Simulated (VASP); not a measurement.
Wanted: the native input for a VASP 6.6.1 run.

```
Task                   : single point
Functional             : PBE
Potentials or basis    : VASP PAW PBE potentials, release 64 (Ga_d, Te, S)
Cutoff                 : 500 eV
k mesh                 : 12 × 12 × 2
Occupations            : gaussian, width 0.02 eV
Spin                   : no spin polarisation
Dipole correction      : no
Further INCAR settings : ALGO = Normal; EDIFF = 1e-06; NBANDS = 41
```

The structure of Ga2TeS5 lies in POSCAR:

```
Ga2TeS5
1.0
    3.7107339468      0.0000000000      0.0000000000
   -1.8553669734      3.2135898646      0.0000000000
    0.0000000000      0.0000000000     16.3182132017
Ga Te S
2 1 5
Direct
    0.3333333333      0.6666666667      0.3044145857
    0.6666666667      0.3333333333      0.0748488189
    0.3333333333      0.6666666667      0.6883384881
    0.6666666667      0.3333333333      0.3663544859
    0.3333333333      0.6666666667      0.1679037777
    0.0000000000      0.0000000000      0.0060654301
    0.0000000000      0.0000000000      0.5902571508
    0.6666666667      0.3333333333      0.7858172629
```

One way to write it, as run:

INCAR

```
ALGO = Normal ; EDIFF = 1E-6
ENCUT = 500 ; GGA = PE
GGA_COMPAT = False ; ISIF = 2
ISMEAR = 0 ; LASPH = True
LCHARG = False ; LREAL = False
LWAVE = False ; NBANDS = 41
NELM = 120 ; PREC = Accurate
SIGMA = 0.02
```

KPOINTS

```
k-points
0
Gamma
  12 12 2
```

Potentials or basis: VASP PAW PBE potentials, release 64 (Ga_d, Te, S).

Command:

```console
$ cat potpaw_PBE.64/Ga_d/POTCAR potpaw_PBE.64/Te/POTCAR potpaw_PBE.64/S/POTCAR > POTCAR
$ mpirun -np 1 vasp_std > vasp.out
```

Results of the run:

```json
{
 "Pressure": "0.1 GPa",
 "Largest force": "0.027 eV/Å",
 "Band gap on the k mesh": "0.77 eV (least direct gap 1.31 eV)"
}
```

Caveat: spin-orbit coupling is left out, which moves the levels of the heavy elements; this functional lacks dispersion, which binds layers or chains, so the pressure and a relaxed spacing across them are unreliable.

Wall time 6.9 min on 1 thread of Oxide Virtual Turin-like Processor, on a shared host, peak memory 0.41 GiB.
